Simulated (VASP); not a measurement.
Here is a VASP 6.6.1 calculation.

INCAR

```
SYSTEM = Ni
PREC     = Accurate       ! precision mode
ENCUT    = 520            ! plane-wave cutoff, eV
EDIFF    = 1E-6           ! SCF threshold, eV
ISMEAR   = -1             ! smearing method
SIGMA    = 0.1            ! smearing width, eV
LREAL    = .FALSE.        ! projectors in reciprocal space
LASPH    = .TRUE.         ! aspherical terms in the spheres
NELM     = 80             ! most SCF steps
ALGO     = Normal         ! electronic algorithm
ISIF     = 2              ! what is computed and relaxed
LWAVE    = .FALSE.        ! write WAVECAR
LCHARG   = .TRUE.         ! write CHGCAR
GGA      = RE             ! functional
LELF     = .TRUE.         ! ELF
LVHAR    = .TRUE.       
NBANDS   = 28             ! bands
```

The input KPOINTS:

```
Automatic mesh
0
G
  16 16 5
  0 0 0
```

Contents of POSCAR:

```
Ni
1.0
    2.5973675623      0.0000000000      0.0000000000
   -1.2986837811      2.2493862919      0.0000000000
    0.0000000000      0.0000000000      8.5100534199
Ni
4
Direct
    0.0000000000      0.0000000000      0.0000000000
    0.0000000000      0.0000000000      0.5000000000
    0.3333333333      0.6666666667      0.2500000000
    0.6666666667      0.3333333333      0.7500000000
```

Potentials or basis: VASP PAW PBE potentials, release 64 (Ni).

Run with:

```sh
$ cat potpaw_PBE.64/Ni/POTCAR > POTCAR
$ mpirun -np 1 vasp_std > vasp.out
```

Q: What does it give for the pressure?

A: -15.4 GPa.

Q: Estimate the band gap on the k mesh.

A: Zero (bands 20 and 21 overlap by 0.47 eV).

Caveat: the cell stands under tension; the PAW data sets were made with another functional, which shifts forces and pressure a little; the run has no spin polarisation. Spin polarisation is off, so any magnetic state and its effect on volume and gap are missing.

Cost: the revPBE single point behind this (4 atoms in its input) needed 3.8 min on one MPI rank of AMD EPYC 7R13. The host was shared with other jobs, which can slow a run.
